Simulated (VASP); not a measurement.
# Li (P6/mmm) in VASP: further runs

Li is run at these levels: r2SCAN; tasks: single point.

All numbers are computed with VASP 6.6.1; they aren't measurements. Logs are shortened: lines on timing, memory, paths and dates and some standing lists are left out, and cuts for length are marked.

**1. The cell of the first run**

Symmetry: P6/mmm, No. 191, hexagonal system. The conventional cell has a = 4.984 Å, b = 4.984 Å, c = 2.933 Å, α = 90.00°, β = 90.00°, γ = 120.00°. Within 3.9 Å of Li (site symmetry 6/mmm) lie 14 Li at 2.93 to 3.23 Å. Li (site symmetry -6m2) has 11 Li at 2.88 to 3.23 Å within 3.8 Å.

This isn't the form of Li at room conditions, which is bcc.

**2. Single point, r2SCAN**

Contents of POSCAR:

```
Li
1.0
    4.9842243245      0.0000000000      0.0000000000
   -2.4921121622      4.3164648832      0.0000000000
    0.0000000000      0.0000000000      2.9330177793
Li
3
Direct
    0.0000000000      0.0000000000      0.0000000000
    0.3333333333      0.6666666667      0.5000000000
    0.6666666667      0.3333333333      0.5000000000
```

Contents of INCAR.step1:

```
SYSTEM = Li
ALGO = Normal
EDIFF = 1E-4
ENCUT = 520
GGA = PE
ISMEAR = 0
LASPH = .True.
LCHARG = .False.
LREAL = .False.
LWAVE = .True.
NBANDS = 12
NELM = 80
PREC = Accurate
SIGMA = 0.1
```

Contents of INCAR.step2:

```
SYSTEM = Li
ALGO = Normal
EDIFF = 1E-6
ENCUT = 520
ISIF = 2
ISMEAR = 0
ISTART = 1
LASPH = .True.
LCHARG = .False.
LMIXTAU = .True.
LREAL = .False.
LWAVE = .False.
METAGGA = R2SCAN
NBANDS = 12
NELM = 80
PREC = Accurate
SIGMA = 0.1
```

Contents of KPOINTS:

```
k-points
0
Gamma
  12 12 14
  0 0 0
```

Potentials or basis: VASP PAW PBE potentials, release 64 (Li_sv).

Run with:

```console
$ cat potpaw_PBE.64/Li_sv/POTCAR > POTCAR
$ cp INCAR.step1 INCAR
$ mpirun -np 1 vasp_std > vasp.out
$ cp INCAR.step2 INCAR
$ mpirun -np 1 vasp_std > vasp.out
```

OUTCAR:

```text
SYSTEM = Li
   EDIFF = 1E-6
   ENCUT = 520
   ISIF = 2
   ISMEAR = 0
   ISTART = 1
   LASPH = .True.
   LREAL = .False.
   METAGGA = R2SCAN
   NELM = 80
   PREC = Accurate

 ion  position               nearest neighbor table
   1  0.000  0.000  0.000-
   2  0.333  0.667  0.500-
   3  0.667  0.333  0.500-

  LATTYP: Found a hexagonal cell.
 ALAT       =     4.9842243245
 C/A-ratio  =     0.5884602274

  Lattice vectors:

 A1 = (   4.9842243245,   0.0000000000,   0.0000000000)
 A2 = (  -2.4921121622,   4.3164648832,   0.0000000000)
 A3 = (   0.0000000000,   0.0000000000,   2.9330177793)

Analysis of symmetry for initial positions (statically):
=====================================================================
 Subroutine PRICEL returns:
 Original cell was already a primitive cell.

 Routine SETGRP: Setting up the symmetry group for a
 hexagonal supercell.

 Subroutine GETGRP returns: Found 24 space group operations
 (whereof 24 operations were pure point group operations)
 out of a pool of 24 trial point group operations.

The static configuration has the point symmetry D_6h.

Analysis of symmetry for dynamics (positions and initial velocities):
=====================================================================
 Subroutine PRICEL returns:
 Original cell was already a primitive cell.

 Routine SETGRP: Setting up the symmetry group for a
 hexagonal supercell.

 Subroutine GETGRP returns: Found 24 space group operations
 (whereof 24 operations were pure point group operations)
 out of a pool of 24 trial point group operations.

The dynamic configuration has the point symmetry D_6h.

 Subroutine INISYM returns: Found 24 space group operations
 (whereof 24 operations are pure point group operations),
 and found     1 'primitive' translations

----------------------------------------------------------------------------------------

                                     Primitive cell

  volume of cell :      63.1016

  direct lattice vectors                    reciprocal lattice vectors
     4.984224325  0.000000000  0.000000000     0.200633024  0.115835531  0.000000000
    -2.492112162  4.316464883  0.000000000     0.000000000  0.231671061  0.000000000
     0.000000000  0.000000000  2.933017779     0.000000000  0.000000000  0.340945768

  length of vectors
     4.984224325  4.984224324  2.933017779     0.231671061  0.231671061  0.340945768

  position of ions in fractional coordinates (direct lattice)
     0.000000000  0.000000000  0.000000000
     0.333333333  0.666666667  0.500000000
     0.666666667  0.333333333  0.500000000

  ion indices of the primitive-cell ions
   primitive index   ion index
                 1           1
                 2           2
                 3           3

----------------------------------------------------------------------------------------

 KPOINTS: k-points

Automatic generation of k-mesh.
 Grid dimensions read from file:
 generate k-points for:   12   12   14

 Generating k-lattice:

  Cartesian coordinates                     Fractional coordinates (reciprocal lattice)
     0.016719419  0.009652961  0.000000000     0.083333333 -0.000000000  0.000000000
     0.000000000  0.019305922  0.000000000     0.000000000  0.083333333  0.000000000
     0.000000000  0.000000000  0.024353269     0.000000000  0.000000000  0.071428571

  Length of vectors
     0.019305922  0.019305922  0.024353269

  Shift w.r.t. Gamma in fractional coordinates (k-lattice)
     0.000000000  0.000000000  0.000000000

 Subroutine IBZKPT returns following result:
 ===========================================

 Found    152 irreducible k-points:

 Following reciprocal coordinates:
            Coordinates               Weight
  0.000000  0.000000  0.000000      1.000000
  0.083333  0.000000  0.000000      6.000000
  0.166667  0.000000  0.000000      6.000000
  0.250000  0.000000  0.000000      6.000000
  0.333333  0.000000  0.000000      6.000000
  0.416667  0.000000  0.000000      6.000000
[... 16 lines left out ...]
  0.250000  0.000000  0.071429     12.000000
  0.333333  0.000000  0.071429     12.000000
 [... further k-points ...]
   k-points           NKPTS =    152   k-points in BZ     NKDIM =    152   number of bands    NBANDS=     12
   number of dos      NEDOS =    301   number of ions     NIONS =      3
   total plane-waves  NPLWV =  38400
   dimension x,y,z NGX =    40 NGY =   40 NGZ =   24
   dimension x,y,z NGXF=    80 NGYF=   80 NGZF=   48
   ions per type =               3
   NGX,Y,Z   is equivalent  to a cutoff of  13.34, 13.34, 13.60 a.u.
   NGXF,Y,Z  is equivalent  to a cutoff of  26.68, 26.68, 27.21 a.u.
 SYSTEM =  Li
   PREC   = accura    normal or accurate (medium, high low for compatibility)
   ISTART =      1    job   : 0-new  1-cont  2-samecut
   ICHARG =      0    charge: 1-file 2-atom 10-const
   ISPIN  =      1    spin polarized calculation?
   LNONCOLLINEAR =      F non collinear calculations
   LSORBIT =      F    spin-orbit coupling
   LASPH  =      T    aspherical Exc in radial PAW
   ENCUT  =  520.0 eV  38.22 Ry    6.18 a.u.   9.27  9.27  5.45*2*pi/ulx,y,z
   NELM   =     80;   NELMIN=  2; NELMDL=  0     # of ELM steps
   EDIFF  = 0.1E-05   stopping-criterion for ELM
   LREAL  =      F    real-space projection
   EDIFFG = 0.1E-04   stopping-criterion for IOM
   NSW    =      0    number of steps for IOM
   IBRION =     -1    ionic relax: 0-MD 1-quasi-New 2-CG
   NFREE  =      0    steps in history (QN), initial steepest desc. (CG)
   ISIF   =      2    stress and relaxation
   ISYM   =      2    0-nonsym 1-usesym 2-fastsym
   POTIM  = 0.5000    time-step for ionic-motion
   TEBEG  =    0.0;   TEEND  =   0.0 temperature during run
   PSTRESS=    0.0 pullay stress
   NELECT =       9.0000    total number of electrons
   NUPDOWN=      -1.0000    fix difference up-down
   EMIN   =  10.00;   EMAX   =-10.00  energy-range for DOS
   EFERMI =   0.00;   METHOD = LEGACY
   ISMEAR =     0;   SIGMA  =   0.10  broadening in eV -4-tet -1-fermi 0-gaus
   EFERMI_NEDOS =   21; number of points for ismear=-14 and -15
   IALGO  =     38    algorithm
   IMIX   =      4    mixing-type and parameters
     AMIX     =   0.40;   BMIX     =  1.00
     AMIX_MAG =   1.60;   BMIX_MAG =  1.00
  volume/ion in A,a.u.               =      21.03       141.94
  Fermi-wavevector in a.u.,A,eV,Ry     =   0.855347  1.616371  9.954266  0.731618
  Thomas-Fermi vector in A             =   1.972082
   LORBIT       =      0    0 simple, 1 ext, 2 COOP (PROOUT), +10 PAW based schemes
   METAGGA = R2SCAN    functional components
   LHFCALC =     F    Hartree Fock is set to
   AEXX    =    0.0000 exact exchange contribution
   IVDW    =     0    specifies the selected vdW correction
   LEPSILON=     F    determine dielectric tensor
   LRPA    =     F    only Hartree local field effects (RPA)
 non-spin polarized calculation
 Gauss-broadening in eV      SIGMA  =   0.10
  energy-cutoff  :      520.00
  volume of cell :       63.10
 maximum number of plane-waves:      1718
 NGX is ok and might be reduce to    40

 number of electron       8.9999994 magnetization

 Free energy of the ion-electron system (eV)
  ---------------------------------------------------
  ext. energy  EPLUGINS =         0.00000000
  ---------------------------------------------------
  free energy    TOTEN  =        -7.11665377 eV

  energy without entropy =       -7.11030877  energy(sigma->0) =       -7.11348127

 E-fermi :   0.5588     XC(G=0):  -7.3507

 val. band max:        0.5546065406   @ k =   0.1667   0.1667   0.0714
 cond. band min:       0.5588082823   @ k =   0.2500   0.0833   0.5000
 fundamental gap:      0.0042017417
 Fermi energy:         0.5587908660

 k-point     1 :       0.0000    0.0000    0.0000
  band No.  band energies     occupation
      1     -47.6837      2.00000
      2     -47.6646      2.00000
      3     -47.5693      2.00000
      4      -3.2637      2.00000
      5       2.7959      0.00000
      6       2.7961      0.00000
      7       2.8493      0.00000
      8       2.8494      0.00000
      9       6.7295      0.00000
     10       6.9239      0.00000
     11      11.3845      0.00000
     12      15.6712      0.00000

 k-point     2 :       0.0833    0.0000    0.0000
  band No.  band energies     occupation
      1     -47.6834      2.00000
      2     -47.6649      2.00000
      3     -47.5693      2.00000
      4      -3.2181      2.00000
      5       2.0418      0.00000
      6       2.1690      0.00000
      7       3.4161      0.00000
      8       3.5941      0.00000
      9       6.9234      0.00000
     10       7.0977      0.00000
     11      11.4406      0.00000
     12      15.4468      0.00000

 k-point     3 :       0.1667    0.0000    0.0000
  band No.  band energies     occupation
      1     -47.6825      2.00000
      2     -47.6657      2.00000
      3     -47.5694      2.00000
      4      -3.0810      2.00000
      5       1.2075      0.00000
      6       1.6343      0.00000
      7       3.7248      0.00000
      8       4.4816      0.00000
      9       7.3806      0.00000
     10       7.7044      0.00000
     11      11.6088      0.00000
     12      14.6485      0.00000

 k-point     4 :       0.2500    0.0000    0.0000
  band No.  band energies     occupation
      1     -47.6812      2.00000
      2     -47.6670      2.00000
      3     -47.5695      2.00000
      4      -2.8527      2.00000
      5       0.3965      1.97828
      6       1.2178      0.00000
      7       3.8162      0.00000
      8       5.4849      0.00000
      9       7.9577      0.00000
     10       8.7287      0.00000
     11      11.8883      0.00000
     12      13.5878      0.00000

 k-point     5 :       0.3333    0.0000    0.0000
  band No.  band energies     occupation
      1     -47.6795      2.00000
      2     -47.6686      2.00000
      3     -47.5696      2.00000
      4      -2.5328      2.00000
      5      -0.3551      2.00000
      6       0.9202      0.00000
      7       3.8133      0.00000
      8       6.6019      0.00000
      9       8.6578      0.00000
     10       9.9652      0.00000
     11      12.0887      0.00000
     12      12.2761      0.00000
[... 228 lines left out ...]
      1     -47.6829      2.00000
      2     -47.6644      2.00000
      3     -47.5689      2.00000
      4      -3.1451      2.00000
      5       2.1323      0.00000
      6       2.2627      0.00000
      7       3.5025      0.00000
      8       3.6874      0.00000
      9       6.7631      0.00000
     10       7.0725      0.00000
     11      10.8441      0.00000
     12      15.6267      0.00000

 k-point    22 :       0.1667    0.0000    0.0714
  band No.  band energies     occupation
      1     -47.6820      2.00000
      2     -47.6652      2.00000
      3     -47.5689      2.00000
      4      -3.0077      2.00000
      5       1.2935      0.00000
      6       1.7281      0.00000
      7       3.7918      0.00000
      8       4.5744      0.00000
      9       7.2614      0.00000
     10       7.6523      0.00000
     11      10.9742      0.00000
     12      14.7394      0.00000

 k-point    23 :       0.2500    0.0000    0.0714
  band No.  band energies     occupation
      1     -47.6806      2.00000
      2     -47.6665      2.00000
      3     -47.5690      2.00000
      4      -2.7791      2.00000
      5       0.4784      1.74420
      6       1.3119      0.00000
      7       3.8656      0.00000
      8       5.5770      0.00000
      9       7.8595      0.00000
     10       8.6588      0.00000
     11      11.1756      0.00000
     12      13.6439      0.00000

 k-point    24 :       0.3333    0.0000    0.0714
  band No.  band energies     occupation
      1     -47.6790      2.00000
      2     -47.6681      2.00000
      3     -47.5691      2.00000
      4      -2.4588      2.00000
      5      -0.2756      2.00000
      6       1.0143      0.00000
      7       3.8525      0.00000
      8       6.6930      0.00000
      9       8.5621      0.00000
     10       9.8788      0.00000
     11      11.3820      0.00000
     12      12.1576      0.00000

 [... further k-points ...]

------------------------ aborting loop because EDIFF is reached ----------------------------------------

  FORCE on cell =-STRESS in cart. coord.  units (eV):
  Direction    XX          YY          ZZ          XY          YZ          ZX
  --------------------------------------------------------------------------------------
  -------------------------------------------------------------------------------------
  Total       -0.1166662     -0.1166662     -0.1030137     -0.0000000      0.0000000     -0.0000000
  in kB       -2.9622049     -2.9622050     -2.6155616     -0.0000000      0.0000000     -0.0000000
  external PRESSURE =      -2.8466572 kB  Pullay stress =       0.0000000 kB

 VOLUME and BASIS-vectors are now :
 -----------------------------------------------------------------------------
  energy-cutoff  :      520.00
  volume of cell :       63.10
      direct lattice vectors                 reciprocal lattice vectors
     4.984224325  0.000000000  0.000000000     0.200633024  0.115835531  0.000000000
    -2.492112162  4.316464883  0.000000000     0.000000000  0.231671061  0.000000000
     0.000000000  0.000000000  2.933017779     0.000000000  0.000000000  0.340945768

 POSITION                                       TOTAL-FORCE (eV/Angst)
 -----------------------------------------------------------------------------------
      0.00000      0.00000      0.00000        -0.000000      0.000000     -0.000000
     -0.00000      2.87764      1.46651        -0.000000      0.000000      0.000000
      2.49211      1.43882      1.46651         0.000000     -0.000000     -0.000000
 -----------------------------------------------------------------------------------
    total drift:                               -0.000000      0.000000      0.000000

  FREE ENERGIE OF THE ION-ELECTRON SYSTEM (eV)
  ---------------------------------------------------
  free  energy   TOTEN  =        -7.1166537717 eV

  energy  without entropy=       -7.1103087663  energy(sigma->0) =       -7.11348127
```

Wall time 12 min (1 thread of Intel Xeon Platinum 8375C at 2.90GHz (Ice Lake), shared host); peak memory 0.24 GiB.

What came out:

- Free energy: -7.1167 eV
- Band gap on the k mesh: zero (an odd number of electrons rules out a gap without spin polarisation)

Caveat: the cutoff is under 1.25 times the usual one of these potentials, so pressure, stress and relaxed cells hold a basis-set (Pulay) error; the PAW data sets were made with another functional, which shifts forces and pressure a little.

[end of part 1 of 2]
